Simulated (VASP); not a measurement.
# Au2SBr4 (P4/mmm) in VASP: single point with PBE

Aim: the single point of Au2SBr4 with PBE.

Everything below comes from runs of VASP 6.6.1. Logs are shortened: lines on timing, memory, paths and dates and some standing lists are left out, and cuts for length are marked.

## (1) The cell of the first run

Symmetry: P4/mmm, No. 123, tetragonal system. The conventional cell has a = 6.455 Å, b = 6.455 Å, c = 5.853 Å, α = 90.00°, β = 90.00°, γ = 90.00°. Within 3.9 Å of S (site symmetry 4/mmm) lie 2 Au at 2.93 Å and 8 Br at 3.36 Å. Au (site symmetry 4/mmm) has 4 Br at 1.65 Å within 2.2 Å. Within 2.2 Å of Br (site symmetry m2m) lie 1 Au at 1.65 Å.

The cell was generated, and may not be a known phase.

## (2) Single point, PBE

INCAR

```
SYSTEM = Au2SBr4
PREC = Accurate
ENCUT = 500
EDIFF = 1E-6
ISMEAR = 0
SIGMA = 0.1
LREAL = .FALSE.
LASPH = .TRUE.
NELM = 120
ALGO = Normal
ISIF = 2
LWAVE = .FALSE.
LCHARG = .FALSE.
GGA = PE
NBANDS = 37
GGA_COMPAT = .FALSE.
```

KPOINTS

```
Automatic mesh
0
G
  4 4 4
  0 0 0
```

POSCAR

```
Au2SBr4
1.0
    6.4545641000      0.0000000000      0.0000000000
    0.0000000000      6.4545641000      0.0000000000
    0.0000000000      0.0000000000      5.8526676300
S Au Br
1 2 4
Direct
    0.0000000000      0.0000000000      0.5000000000
    0.5000000000      0.5000000000      0.5000000000
    0.0000000000      0.0000000000      0.0000000000
    0.7449892900      0.0000000000      0.0000000000
    0.2550107100      0.0000000000      0.0000000000
    0.0000000000      0.2550107100      0.0000000000
    0.0000000000      0.7449892900      0.0000000000
```

Potentials or basis: VASP PAW PBE potentials, release 64 (S, Au, Br).

Started as:

```console
> cat potpaw_PBE.64/S/POTCAR potpaw_PBE.64/Au/POTCAR potpaw_PBE.64/Br/POTCAR > POTCAR
> mpirun -np 1 vasp_std > vasp.out
```

OUTCAR:

```text
SYSTEM = Au2SBr4
   PREC = Accurate
   ENCUT = 500
   EDIFF = 1E-6
   ISMEAR = 0
   LREAL = .FALSE.
   LASPH = .TRUE.
   NELM = 120
   ISIF = 2
   GGA = PE

 ion  position               nearest neighbor table
   1  0.000  0.000  0.500-   3 2.93   3 2.93
   2  0.500  0.500  0.500-
   3  0.000  0.000  0.000-   4 1.65   5 1.65   6 1.65   7 1.65   1 2.93   1 2.93
   4  0.745  0.000  0.000-   3 1.65   6 2.33   7 2.33
   5  0.255  0.000  0.000-   3 1.65   6 2.33   7 2.33
   6  0.000  0.255  0.000-   3 1.65   4 2.33   5 2.33
   7  0.000  0.745  0.000-   3 1.65   4 2.33   5 2.33

  LATTYP: Found a simple tetragonal cell.
 ALAT       =     6.4545641000
 C/A-ratio  =     0.9067487036

  Lattice vectors:

 A1 = (   6.4545641000,   0.0000000000,   0.0000000000)
 A2 = (   0.0000000000,   6.4545641000,   0.0000000000)
 A3 = (   0.0000000000,   0.0000000000,   5.8526676300)

Analysis of symmetry for initial positions (statically):
=====================================================================
 Subroutine PRICEL returns:
 Original cell was already a primitive cell.

 Routine SETGRP: Setting up the symmetry group for a
 simple tetragonal supercell.

 Subroutine GETGRP returns: Found 16 space group operations
 (whereof 16 operations were pure point group operations)
 out of a pool of 16 trial point group operations.

The static configuration has the point symmetry D_4h.

Analysis of symmetry for dynamics (positions and initial velocities):
=====================================================================
 Subroutine PRICEL returns:
 Original cell was already a primitive cell.

 Routine SETGRP: Setting up the symmetry group for a
 simple tetragonal supercell.

 Subroutine GETGRP returns: Found 16 space group operations
 (whereof 16 operations were pure point group operations)
 out of a pool of 16 trial point group operations.

The dynamic configuration has the point symmetry D_4h.

 Subroutine INISYM returns: Found 16 space group operations
 (whereof 16 operations are pure point group operations),
 and found     1 'primitive' translations

----------------------------------------------------------------------------------------

                                     Primitive cell

  volume of cell :     243.8303

  direct lattice vectors                    reciprocal lattice vectors
     6.454564100  0.000000000  0.000000000     0.154929130  0.000000000  0.000000000
     0.000000000  6.454564100  0.000000000     0.000000000  0.154929130  0.000000000
     0.000000000  0.000000000  5.852667630     0.000000000  0.000000000  0.170862257

  length of vectors
     6.454564100  6.454564100  5.852667630     0.154929130  0.154929130  0.170862257

  position of ions in fractional coordinates (direct lattice)
     0.000000000  0.000000000  0.500000000
     0.500000000  0.500000000  0.500000000
     0.000000000  0.000000000  0.000000000
     0.744989290  0.000000000  0.000000000
     0.255010710  0.000000000  0.000000000
     0.000000000  0.255010710  0.000000000
     0.000000000  0.744989290  0.000000000

  ion indices of the primitive-cell ions
   primitive index   ion index
                 1           1
                 2           2
                 3           3
                 4           4
                 5           5
                 6           6
                 7           7

----------------------------------------------------------------------------------------

 KPOINTS: Automatic mesh

Automatic generation of k-mesh.
 Grid dimensions read from file:
 generate k-points for:    4    4    4

 Generating k-lattice:

  Cartesian coordinates                     Fractional coordinates (reciprocal lattice)
     0.038732282  0.000000000  0.000000000     0.250000000  0.000000000  0.000000000
     0.000000000  0.038732282  0.000000000     0.000000000  0.250000000  0.000000000
     0.000000000  0.000000000  0.042715564     0.000000000  0.000000000  0.250000000

  Length of vectors
     0.038732282  0.038732282  0.042715564

  Shift w.r.t. Gamma in fractional coordinates (k-lattice)
     0.000000000  0.000000000  0.000000000

 Subroutine IBZKPT returns following result:
 ===========================================

 Found     18 irreducible k-points:

 Following reciprocal coordinates:
            Coordinates               Weight
  0.000000  0.000000  0.000000      1.000000
  0.250000  0.000000  0.000000      4.000000
  0.500000  0.000000  0.000000      2.000000
  0.250000  0.250000  0.000000      4.000000
  0.500000  0.250000  0.000000      4.000000
  0.500000  0.500000  0.000000      1.000000
[... 10 lines left out ...]
  0.500000  0.250000  0.500000      4.000000
  0.500000  0.500000  0.500000      1.000000
   k-points           NKPTS =     18   k-points in BZ     NKDIM =     18   number of bands    NBANDS=     37
   number of dos      NEDOS =    301   number of ions     NIONS =      7
   total plane-waves  NPLWV = 110592
   dimension x,y,z NGX =    48 NGY =   48 NGZ =   48
   dimension x,y,z NGXF=    96 NGYF=   96 NGZF=   96
   ions per type =               1   2   4
   NGX,Y,Z   is equivalent  to a cutoff of  12.36, 12.36, 13.63 a.u.
   NGXF,Y,Z  is equivalent  to a cutoff of  24.73, 24.73, 27.27 a.u.
 SYSTEM =  Au2SBr4
   PREC   = accura    normal or accurate (medium, high low for compatibility)
   ISTART =      0    job   : 0-new  1-cont  2-samecut
   ICHARG =      2    charge: 1-file 2-atom 10-const
   ISPIN  =      1    spin polarized calculation?
   LNONCOLLINEAR =      F non collinear calculations
   LSORBIT =      F    spin-orbit coupling
   LASPH  =      T    aspherical Exc in radial PAW
   ENCUT  =  500.0 eV  36.75 Ry    6.06 a.u.  11.77 11.77 10.67*2*pi/ulx,y,z
   NELM   =    120;   NELMIN=  2; NELMDL= -5     # of ELM steps
   EDIFF  = 0.1E-05   stopping-criterion for ELM
   LREAL  =      F    real-space projection
   EDIFFG = 0.1E-04   stopping-criterion for IOM
   NSW    =      0    number of steps for IOM
   IBRION =     -1    ionic relax: 0-MD 1-quasi-New 2-CG
   NFREE  =      0    steps in history (QN), initial steepest desc. (CG)
   ISIF   =      2    stress and relaxation
   ISYM   =      2    0-nonsym 1-usesym 2-fastsym
   POTIM  = 0.5000    time-step for ionic-motion
   TEBEG  =    0.0;   TEEND  =   0.0 temperature during run
   PSTRESS=    0.0 pullay stress
   NELECT =      56.0000    total number of electrons
   NUPDOWN=      -1.0000    fix difference up-down
   EMIN   =  10.00;   EMAX   =-10.00  energy-range for DOS
   EFERMI =   0.00;   METHOD = LEGACY
   ISMEAR =     0;   SIGMA  =   0.10  broadening in eV -4-tet -1-fermi 0-gaus
   EFERMI_NEDOS =   21; number of points for ismear=-14 and -15
   IALGO  =     38    algorithm
   IMIX   =      4    mixing-type and parameters
     AMIX     =   0.40;   BMIX     =  1.00
     AMIX_MAG =   1.60;   BMIX_MAG =  1.00
  volume/ion in A,a.u.               =      34.83       235.06
  Fermi-wavevector in a.u.,A,eV,Ry     =   1.002555  1.894555 13.675445  1.005117
  Thomas-Fermi vector in A             =   2.135050
   LORBIT       =      0    0 simple, 1 ext, 2 COOP (PROOUT), +10 PAW based schemes
   GGA     = PE    functional components
   LHFCALC =     F    Hartree Fock is set to
   AEXX    =    0.0000 exact exchange contribution
   IVDW    =     0    specifies the selected vdW correction
   LEPSILON=     F    determine dielectric tensor
   LRPA    =     F    only Hartree local field effects (RPA)
 non-spin polarized calculation
 Gauss-broadening in eV      SIGMA  =   0.10
  energy-cutoff  :      500.00
  volume of cell :      243.83
 maximum number of plane-waves:      6225
 NGX is ok and might be reduce to    48

 number of electron      56.0000003 magnetization

 Free energy of the ion-electron system (eV)
  ---------------------------------------------------
  ext. energy  EPLUGINS =         0.00000000
  ---------------------------------------------------
  free energy    TOTEN  =        57.45449221 eV

  energy without entropy =       57.52544405  energy(sigma->0) =       57.48996813

 E-fermi :   0.9324     XC(G=0):  -7.2977

 val. band max:        0.9201227691   @ k =   0.5000   0.0000   0.5000
 cond. band min:       0.9437322176   @ k =   0.2500   0.0000   0.5000
 fundamental gap:      0.0236094484
 Fermi energy:         0.9324199719

 k-point     1 :       0.0000    0.0000    0.0000
  band No.  band energies     occupation
      1     -22.5078      2.00000
      2     -22.3792      2.00000
      3     -17.0817      2.00000
      4     -16.1667      2.00000
      5     -16.1667      2.00000
      6     -12.9920      2.00000
[... 29 lines left out ...]
     36       6.9992      0.00000
     37       7.4584      0.00000

 k-point     2 :       0.2500    0.0000    0.0000
  band No.  band energies     occupation
      1     -22.5042      2.00000
      2     -22.3709      2.00000
      3     -17.0831      2.00000
      4     -16.2718      2.00000
      5     -16.1659      2.00000
      6     -12.9955      2.00000
[... 29 lines left out ...]
     36       7.3569      0.00000
     37       7.9477      0.00000

 k-point     3 :       0.5000    0.0000    0.0000
  band No.  band energies     occupation
      1     -22.5009      2.00000
      2     -22.3621      2.00000
      3     -17.0845      2.00000
      4     -16.3717      2.00000
      5     -16.1651      2.00000
      6     -12.9990      2.00000
[... 29 lines left out ...]
     36       7.5930      0.00000
     37       7.9282      0.00000
[... 521 lines left out ...]
 k-point    17 :       0.5000    0.2500    0.5000
  band No.  band energies     occupation
      1     -22.4964      2.00000
      2     -22.3536      2.00000
      3     -17.0858      2.00000
      4     -16.3692      2.00000
      5     -16.2686      2.00000
      6     -13.0036      2.00000
[... 29 lines left out ...]
     36       7.7118      0.00000
     37       7.8036      0.00000

 k-point    18 :       0.5000    0.5000    0.5000
  band No.  band energies     occupation
      1     -22.4923      2.00000
      2     -22.3456      2.00000
      3     -17.0873      2.00000
      4     -16.3685      2.00000
      5     -16.3685      2.00000
      6     -13.0036      2.00000
[... 29 lines left out ...]
     36       7.5308      0.00000
     37       7.5308      0.00000

------------------------ aborting loop because EDIFF is reached ----------------------------------------

  FORCE on cell =-STRESS in cart. coord.  units (eV):
  Direction    XX          YY          ZZ          XY          YZ          ZX
  --------------------------------------------------------------------------------------
  -------------------------------------------------------------------------------------
  Total      260.0607009    260.0607009      3.9536432      0.0000000     -0.0000000      0.0000000
  in kB     1708.8250955   1708.8250955     25.9788763      0.0000000     -0.0000000      0.0000000
  external PRESSURE =    1147.8763558 kB  Pullay stress =       0.0000000 kB

 VOLUME and BASIS-vectors are now :
 -----------------------------------------------------------------------------
  energy-cutoff  :      500.00
  volume of cell :      243.83
      direct lattice vectors                 reciprocal lattice vectors
     6.454564100  0.000000000  0.000000000     0.154929130  0.000000000  0.000000000
     0.000000000  6.454564100  0.000000000     0.000000000  0.154929130  0.000000000
     0.000000000  0.000000000  5.852667630     0.000000000  0.000000000  0.170862257

 POSITION                                       TOTAL-FORCE (eV/Angst)
 -----------------------------------------------------------------------------------
      0.00000      0.00000      2.92633         0.000000      0.000000      0.000000
      3.22728      3.22728      2.92633         0.000000      0.000000      0.000000
      0.00000      0.00000      0.00000         0.000000      0.000000      0.000000
      4.80858      0.00000      0.00000       -78.277513      0.000000      0.000000
      1.64598      0.00000      0.00000        78.277513     -0.000000      0.000000
      0.00000      1.64598      0.00000         0.000000     78.277513      0.000000
      0.00000      4.80858      0.00000         0.000000    -78.277513      0.000000
 -----------------------------------------------------------------------------------
    total drift:                                0.000000     -0.000000     -0.000000

  FREE ENERGIE OF THE ION-ELECTRON SYSTEM (eV)
  ---------------------------------------------------
  free  energy   TOTEN  =        57.4544922127 eV

  energy  without entropy=       57.5254440508  energy(sigma->0) =       57.48996813
```

Wall time 5.1 min (1 thread of Intel Xeon 8481C, shared host); peak memory 0.4 GiB.

Results:

```
Free energy            : 57.4545 eV
Pressure               : 114.8 GPa
Largest force          : 78.278 eV/Å
Band gap on the k mesh : zero (bands 28 and 29 overlap by 0.56 eV)
```

Forces in eV/Å, atoms in the order of the input:
```
S     0.000   0.000   0.000
Au    0.000   0.000   0.000
Au    0.000   0.000   0.000
Br  -78.278   0.000   0.000
Br   78.278   0.000   0.000
Br    0.000  78.278   0.000
Br    0.000 -78.278   0.000
```

Stress tensor (GPa, compression positive):
```
170.88   0.00   0.00
  0.00 170.88   0.00
  0.00   0.00   2.60
```

Caveat: atoms lie so close that the PAW spheres overlap strongly, which falsifies energies and pressures; the stress differs along the axes, from 3 to 171 GPa; spin-orbit coupling is left out, which moves the levels of the heavy elements; forces of over 1 eV/Å act on the atoms, so gaps and moduli don't describe the material at rest.

The gap in the log of VASP goes by the Fermi energy; the results here count the filled bands.